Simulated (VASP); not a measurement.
# Ti3Zn (R-3m) in VASP: further runs

Runs on Ti3Zn. Level: LDA. Tasks: single point.

All numbers are computed with VASP 6.6.1; they aren't measurements. Logs are shortened: lines on timing, memory, paths and dates and some standing lists are left out, and cuts for length are marked.

### Step 1. The cell of the first run

It takes space group R-3m (No. 166, trigonal). The conventional cell has a = 5.431 Å, b = 5.431 Å, c = 7.207 Å, α = 90.00°, β = 90.00°, γ = 120.00°. Ti (site symmetry 2/m) has 8 Ti at 2.72 to 2.87 Å and 4 Zn at 2.72 to 2.87 Å within 3.6 Å. Within 3.6 Å of Zn (site symmetry -3m) lie 12 Ti at 2.72 to 2.87 Å.

### Step 2. Single point, LDA (15.34 Å³/atom)

INCAR reads:

```
SYSTEM = Ti3Zn
ALGO = Fast
EDIFF = 1E-6
ENCUT = 520
GGA = CA
ISIF = 2
ISMEAR = 0
LASPH = .True.
LCHARG = .False.
LREAL = .False.
LWAVE = .False.
NBANDS = 32
NELM = 100
PREC = Accurate
SIGMA = 0.15
```

KPOINTS reads:

```
k-points
0
Gamma
  12 12 12
  0 0 0
```

POSCAR reads:

```
Ti3Zn
1.0
    3.9470701327      0.1068851487      0.1068851487
    0.1068851487      3.9470701327      0.1068851487
    0.1068851487      0.1068851487      3.9470701327
Ti Zn
3 1
Direct
    0.0000000000      0.5000000000      0.5000000000
    0.5000000000      0.0000000000      0.5000000000
    0.5000000000      0.5000000000      0.0000000000
    0.0000000000      0.0000000000      0.0000000000
```

Potentials or basis: VASP PAW LDA potentials, release 64 (Ti_sv, Zn).

Started as:

```
cat potpaw_LDA.64/Ti_sv/POTCAR potpaw_LDA.64/Zn/POTCAR > POTCAR
mpirun -np 1 vasp_std > vasp.out
```

OUTCAR:

```text
SYSTEM = Ti3Zn
   EDIFF = 1E-6
   ENCUT = 520
   GGA = CA
   ISIF = 2
   ISMEAR = 0
   LASPH = .True.
   LREAL = .False.
   NELM = 100
   PREC = Accurate

 ion  position               nearest neighbor table
   1  0.000  0.500  0.500-   3 2.72   4 2.72   2 2.72   4 2.72   2 2.72   3 2.72   2 2.87   4 2.87
                             3 2.87   4 2.87   3 2.87   2 2.87
   2  0.500  0.000  0.500-   3 2.72   4 2.72   1 2.72   3 2.72   1 2.72   4 2.72   1 2.87   3 2.87
                             3 2.87   4 2.87   4 2.87   1 2.87
   3  0.500  0.500  0.000-   1 2.72   2 2.72   2 2.72   4 2.72   1 2.72   4 2.72   1 2.87   2 2.87
                             2 2.87   4 2.87   1 2.87   4 2.87
   4  0.000  0.000  0.000-   1 2.72   2 2.72   1 2.72   3 2.72   2 2.72   3 2.72   1 2.87   1 2.87
                             2 2.87   3 2.87   2 2.87   3 2.87

  LATTYP: Found a trigonal (rhomboedric) cell.
 ALAT       =     3.9499634812
 COS(alpha) =     0.0548121522

  Lattice vectors:

 A1 = (   3.9470701327,   0.1068851487,   0.1068851487)
 A2 = (   0.1068851487,   3.9470701327,   0.1068851487)
 A3 = (   0.1068851487,   0.1068851487,   3.9470701327)

Analysis of symmetry for initial positions (statically):
=====================================================================
 Subroutine PRICEL returns:
 Original cell was already a primitive cell.

 Routine SETGRP: Setting up the symmetry group for a
 trigonal (rhombohedral) supercell.

 Subroutine GETGRP returns: Found 12 space group operations
 (whereof 12 operations were pure point group operations)
 out of a pool of 12 trial point group operations.

The static configuration has the point symmetry D_3d.

Analysis of symmetry for dynamics (positions and initial velocities):
=====================================================================
 Subroutine PRICEL returns:
 Original cell was already a primitive cell.

 Routine SETGRP: Setting up the symmetry group for a
 trigonal (rhombohedral) supercell.

 Subroutine GETGRP returns: Found 12 space group operations
 (whereof 12 operations were pure point group operations)
 out of a pool of 12 trial point group operations.

The dynamic configuration has the point symmetry D_3d.

 Subroutine INISYM returns: Found 12 space group operations
 (whereof 12 operations are pure point group operations),
 and found     1 'primitive' translations

----------------------------------------------------------------------------------------

                                     Primitive cell

  volume of cell :      61.3600

  direct lattice vectors                    reciprocal lattice vectors
     3.947070133  0.106885149  0.106885149     0.253714769 -0.006689354 -0.006689354
     0.106885149  3.947070133  0.106885149    -0.006689354  0.253714769 -0.006689354
     0.106885149  0.106885149  3.947070133    -0.006689354 -0.006689354  0.253714769

  length of vectors
     3.949963481  3.949963481  3.949963481     0.253891076  0.253891076  0.253891076

  position of ions in fractional coordinates (direct lattice)
     0.000000000  0.500000000  0.500000000
     0.500000000  0.000000000  0.500000000
     0.500000000  0.500000000  0.000000000
     0.000000000  0.000000000  0.000000000

  ion indices of the primitive-cell ions
   primitive index   ion index
                 1           1
                 2           2
                 3           3
                 4           4

----------------------------------------------------------------------------------------

 KPOINTS: k-points

Automatic generation of k-mesh.
 Grid dimensions read from file:
 generate k-points for:   12   12   12

 Generating k-lattice:

  Cartesian coordinates                     Fractional coordinates (reciprocal lattice)
     0.021142897 -0.000557446 -0.000557446     0.083333333  0.000000000  0.000000000
    -0.000557446  0.021142897 -0.000557446     0.000000000  0.083333333  0.000000000
    -0.000557446 -0.000557446  0.021142897     0.000000000  0.000000000  0.083333333

  Length of vectors
     0.021157590  0.021157590  0.021157590

  Shift w.r.t. Gamma in fractional coordinates (k-lattice)
     0.000000000  0.000000000  0.000000000

 Subroutine IBZKPT returns following result:
 ===========================================

 Found    189 irreducible k-points:

 Following reciprocal coordinates:
            Coordinates               Weight
  0.000000  0.000000  0.000000      1.000000
  0.083333  0.000000  0.000000      6.000000
  0.166667 -0.000000 -0.000000      6.000000
  0.250000 -0.000000 -0.000000      6.000000
  0.333333 -0.000000 -0.000000      6.000000
  0.416667  0.000000  0.000000      6.000000
[... 16 lines left out ...]
  0.500000  0.166667 -0.000000     12.000000
 -0.416667  0.166667  0.000000     12.000000
 [... further k-points ...]
   k-points           NKPTS =    189   k-points in BZ     NKDIM =    189   number of bands    NBANDS=     32
   number of dos      NEDOS =    301   number of ions     NIONS =      4
   total plane-waves  NPLWV =  27000
   dimension x,y,z NGX =    30 NGY =   30 NGZ =   30
   dimension x,y,z NGXF=    60 NGYF=   60 NGZF=   60
   ions per type =               3   1
   NGX,Y,Z   is equivalent  to a cutoff of  12.63, 12.63, 12.63 a.u.
   NGXF,Y,Z  is equivalent  to a cutoff of  25.25, 25.25, 25.25 a.u.
 SYSTEM =  Ti3Zn
   PREC   = accura    normal or accurate (medium, high low for compatibility)
   ISTART =      0    job   : 0-new  1-cont  2-samecut
   ICHARG =      2    charge: 1-file 2-atom 10-const
   ISPIN  =      1    spin polarized calculation?
   LNONCOLLINEAR =      F non collinear calculations
   LSORBIT =      F    spin-orbit coupling
   LASPH  =      T    aspherical Exc in radial PAW
   ENCUT  =  520.0 eV  38.22 Ry    6.18 a.u.   7.34  7.34  7.34*2*pi/ulx,y,z
   NELM   =    100;   NELMIN=  2; NELMDL= -5     # of ELM steps
   EDIFF  = 0.1E-05   stopping-criterion for ELM
   LREAL  =      F    real-space projection
[... 7 lines left out ...]
   TEBEG  =    0.0;   TEEND  =   0.0 temperature during run
   PSTRESS=    0.0 pullay stress
   NELECT =      48.0000    total number of electrons
   NUPDOWN=      -1.0000    fix difference up-down
   EMIN   =  10.00;   EMAX   =-10.00  energy-range for DOS
   EFERMI =   0.00;   METHOD = LEGACY
   ISMEAR =     0;   SIGMA  =   0.15  broadening in eV -4-tet -1-fermi 0-gaus
   EFERMI_NEDOS =   21; number of points for ismear=-14 and -15
   IALGO  =     68    algorithm
   IMIX   =      4    mixing-type and parameters
     AMIX     =   0.40;   BMIX     =  1.00
     AMIX_MAG =   1.60;   BMIX_MAG =  1.00
  volume/ion in A,a.u.               =      15.34       103.52
  Fermi-wavevector in a.u.,A,eV,Ry     =   1.508436  2.850530 30.958399  2.275378
  Thomas-Fermi vector in A             =   2.618890
   LORBIT       =      0    0 simple, 1 ext, 2 COOP (PROOUT), +10 PAW based schemes
   GGA     = CA    functional components
   LHFCALC =     F    Hartree Fock is set to
   AEXX    =    0.0000 exact exchange contribution
   IVDW    =     0    specifies the selected vdW correction
   LEPSILON=     F    determine dielectric tensor
   LRPA    =     F    only Hartree local field effects (RPA)
 non-spin polarized calculation
 RMM-DIIS sequential band-by-band and
 Gauss-broadening in eV      SIGMA  =   0.15
  energy-cutoff  :      520.00
  volume of cell :       61.36
 maximum number of plane-waves:      1666
 NGX is ok and might be reduce to    30

 number of electron      47.9999971 magnetization

 Free energy of the ion-electron system (eV)
  ---------------------------------------------------
  ext. energy  EPLUGINS =         0.00000000
  ---------------------------------------------------
  free energy    TOTEN  =       -28.01804726 eV

  energy without entropy =      -27.96965523  energy(sigma->0) =      -27.99385125

 E-fermi :   7.5267     XC(G=0): -12.2661

 val. band max:        7.5258147133   @ k =  -0.4167  -0.4167   0.1667
 cond. band min:       7.5323629009   @ k =  -0.0833   0.4167   0.0833
 fundamental gap:      0.0065481876
 Fermi energy:         7.5267474739

 k-point     1 :       0.0000    0.0000    0.0000
  band No.  band energies     occupation
      1     -48.3316      2.00000
      2     -48.1156      2.00000
      3     -48.1156      2.00000
      4     -25.3273      2.00000
      5     -25.1661      2.00000
      6     -25.1661      2.00000
[... 24 lines left out ...]
     31      10.8748      0.00000
     32      10.8748      0.00000

 k-point     2 :       0.0833    0.0000    0.0000
  band No.  band energies     occupation
      1     -48.3283      2.00000
      2     -48.1189      2.00000
      3     -48.1155      2.00000
      4     -25.3173      2.00000
      5     -25.1601      2.00000
      6     -25.1587      2.00000
[... 24 lines left out ...]
     31      10.8102      0.00000
     32      10.8732      0.00000

 k-point     3 :       0.1667   -0.0000   -0.0000
  band No.  band energies     occupation
      1     -48.3188      2.00000
      2     -48.1284      2.00000
      3     -48.1154      2.00000
      4     -25.2887      2.00000
      5     -25.1419      2.00000
      6     -25.1372      2.00000
[... 24 lines left out ...]
     31      10.6124      0.00000
     32      10.8582      0.00000

 k-point     4 :       0.2500   -0.0000   -0.0000
  band No.  band energies     occupation
      1     -48.3041      2.00000
      2     -48.1431      2.00000
      3     -48.1152      2.00000
      4     -25.2470      2.00000
      5     -25.1107      2.00000
      6     -25.1040      2.00000
[... 654 lines left out ...]
     31      10.0969      0.00000
     32      10.4255      0.00000

 k-point    23 :       0.5000    0.1667   -0.0000
  band No.  band energies     occupation
      1     -48.2507      2.00000
      2     -48.1875      2.00000
      3     -48.1236      2.00000
      4     -25.1423      2.00000
      5     -25.0529      2.00000
      6     -25.0103      2.00000
[... 24 lines left out ...]
     31       9.9453      0.00000
     32      10.3185      0.00000

 k-point    24 :      -0.4167    0.1667    0.0000
  band No.  band energies     occupation
      1     -48.2543      2.00000
      2     -48.1843      2.00000
      3     -48.1232      2.00000
      4     -25.1344      2.00000
      5     -25.0556      2.00000
      6     -25.0013      2.00000
[... 24 lines left out ...]
     31      10.0054      0.00000
     32      10.4098      0.00000

 [... further k-points ...]

------------------------ aborting loop because EDIFF is reached ----------------------------------------

  FORCE on cell =-STRESS in cart. coord.  units (eV):
  Direction    XX          YY          ZZ          XY          YZ          ZX
  --------------------------------------------------------------------------------------
  -------------------------------------------------------------------------------------
  Total       -0.9107925     -0.9107925     -0.9107925     -1.6151056     -1.6151056     -1.6151056
  in kB      -23.7817975    -23.7817975    -23.7817975    -42.1721906    -42.1721906    -42.1721906
  external PRESSURE =     -23.7817975 kB  Pullay stress =       0.0000000 kB

 VOLUME and BASIS-vectors are now :
 -----------------------------------------------------------------------------
  energy-cutoff  :      520.00
  volume of cell :       61.36
      direct lattice vectors                 reciprocal lattice vectors
     3.947070133  0.106885149  0.106885149     0.253714769 -0.006689354 -0.006689354
     0.106885149  3.947070133  0.106885149    -0.006689354  0.253714769 -0.006689354
     0.106885149  0.106885149  3.947070133    -0.006689354 -0.006689354  0.253714769

 POSITION                                       TOTAL-FORCE (eV/Angst)
 -----------------------------------------------------------------------------------
      0.10689      2.02698      2.02698        -0.000000     -0.000000     -0.000000
      2.02698      0.10689      2.02698         0.000000      0.000000      0.000000
      2.02698      2.02698      0.10689         0.000000     -0.000000      0.000000
      0.00000      0.00000      0.00000         0.000000      0.000000      0.000000
 -----------------------------------------------------------------------------------
    total drift:                                0.000000      0.000000     -0.000000

  FREE ENERGIE OF THE ION-ELECTRON SYSTEM (eV)
  ---------------------------------------------------
  free  energy   TOTEN  =       -28.0180472624 eV

  energy  without entropy=      -27.9696552288  energy(sigma->0) =      -27.99385125
```

Wall time 24 min (1 thread of Intel Xeon Platinum 8259CL at 2.50GHz (Skylake/Cascade Lake), shared host); peak memory 0.39 GiB.

What came out:

```
Free energy            : -28.0180 eV
Pressure               : -2.4 GPa
Band gap on the k mesh : zero (bands 24 and 25 overlap by 0.54 eV)
```

### Step 3. Single point, LDA (15.74 Å³/atom)

This run uses another cell than the first one, of 15.74 Å³/atom.

INCAR reads:

```
ALGO = Fast
EDIFF = 1E-6
ENCUT = 520
GGA = CA
ISIF = 2
ISMEAR = 0
LASPH = True
LCHARG = False
LREAL = False
LWAVE = False
NBANDS = 32
NELM = 60
PREC = Accurate
SIGMA = 0.15
```

KPOINTS reads:

```
k-points
0
Gamma
  12 12 12
```

POSCAR reads:

```
Ti3Zn
1.0
    3.9792994583     -0.0701911709     -0.0701911709
   -0.0701911709      3.9792994583     -0.0701911709
   -0.0701911709     -0.0701911709      3.9792994583
Ti Zn
3 1
Direct
    0.0000000000      0.5000000000      0.5000000000
    0.5000000000      0.0000000000      0.5000000000
    0.5000000000      0.5000000000      0.0000000000
    0.0000000000      0.0000000000      0.0000000000
```

Potentials or basis: VASP PAW LDA potentials, release 64 (Ti_sv, Zn).

Started as:

```
cat potpaw_LDA.64/Ti_sv/POTCAR potpaw_LDA.64/Zn/POTCAR > POTCAR
mpirun -np 1 vasp_std > vasp.out
```

Wall time 18 min (1 thread of Intel Xeon 6975P-C (Granite Rapids), shared host); peak memory 0.39 GiB.

The run converged. Its results:

| Item | Value |
| --- | --- |
| Free energy | -28.0551 eV |
| Pressure | -5.6 GPa |
| Band gap on the k mesh | zero (bands 24 and 25 overlap by 0.37 eV) |

Stress tensor (GPa, compression positive):
```
-5.65  1.94  1.94
 1.94 -5.65  1.94
 1.94  1.94 -5.65
```

Levels at points of the mesh, in eV from the Fermi level:
```csv
k point,band 21,band 22,band 23,band 24,band 25,band 26,band 27,band 28
"(0.00, 0.00, 0.00)",-1.08,-1.04,-1.04,-0.82,2.02,2.02,2.03,2.14
"(0.50, 0.00, 0.00)",-1.00,-0.81,-0.67,0.23,0.72,0.75,1.16,1.56
"(0.50, 0.50, 0.00)",-1.23,-1.12,-0.30,-0.23,0.03,0.91,0.95,1.60
"(0.50, 0.50, 0.50)",-1.48,-0.38,-0.38,-0.05,0.48,0.89,0.89,1.29
```

Caveat: the cell stands under tension.

### Step 4. Single point, LDA (15.74 Å³/atom)

This run uses another cell than the first one, of 15.74 Å³/atom.

INCAR reads:

```
SYSTEM = Ti3Zn
PREC = Accurate
ENCUT = 520
EDIFF = 1E-6
ISMEAR = 0
SIGMA = 0.15
LREAL = .False.
LASPH = .True.
NELM = 80
ALGO = Fast
ISIF = 2
LWAVE = .False.
LCHARG = .True.
GGA = CA
LELF = .True.
LVHAR = .True.
NBANDS = 32
```

KPOINTS reads:

```
Automatic mesh
0
Gamma
  12 12 12
  0 0 0
```

POSCAR reads:

```
Ti3Zn
1.0
    3.9793165709      0.0715128088      0.0715128088
    0.0715128088      3.9793165709      0.0715128088
    0.0715128088      0.0715128088      3.9793165709
Ti Zn
3 1
Direct
    0.0000000000      0.5000000000      0.5000000000
    0.5000000000      0.0000000000      0.5000000000
    0.5000000000      0.5000000000      0.0000000000
    0.0000000000      0.0000000000      0.0000000000
```

Started as:

```
cat potpaw_LDA.64/Ti_sv/POTCAR potpaw_LDA.64/Zn/POTCAR > POTCAR
mpirun -np 1 vasp_std > vasp.out
```

It took 18 min on 1 thread of Intel Xeon 6975P-C (Granite Rapids), shared host; peak memory 0.39 GiB.

It converged, with:

| Property | Result |
| --- | --- |
| Free energy | -28.0470 eV |
| Pressure | -5.6 GPa |
| Band gap on the k mesh | zero (bands 24 and 25 overlap by 0.43 eV) |

Stress tensor (GPa, compression positive):
```
-5.61 -2.48 -2.48
-2.48 -5.61 -2.48
-2.48 -2.48 -5.61
```

Levels at points of the mesh, in eV from the Fermi level:
| k point | band 20 | band 21 | band 22 | band 23 | band 24 | band 25 | band 26 | band 27 | band 28 | band 29 |
| --- | --- | --- | --- | --- | --- | --- | --- | --- | --- | --- |
| (0.00, 0.00, 0.00) | -1.13 | -1.07 | -1.07 | -0.89 | -0.89 | 1.86 | 2.07 | 2.07 | 2.17 | 2.29 |
| (0.50, 0.00, 0.00) | -1.90 | -0.99 | -0.81 | -0.68 | 0.23 | 0.73 | 0.74 | 1.16 | 1.56 | 1.78 |
| (0.50, 0.50, 0.00) | -2.57 | -1.23 | -1.12 | -0.34 | -0.17 | 0.01 | 0.90 | 0.96 | 1.59 | 1.79 |
| (0.50, 0.50, 0.50) | -1.54 | -1.54 | -0.55 | -0.11 | -0.11 | 0.61 | 0.61 | 1.05 | 1.26 | 1.74 |

Caveat: the cell stands under tension.

[end of part 1 of 2]
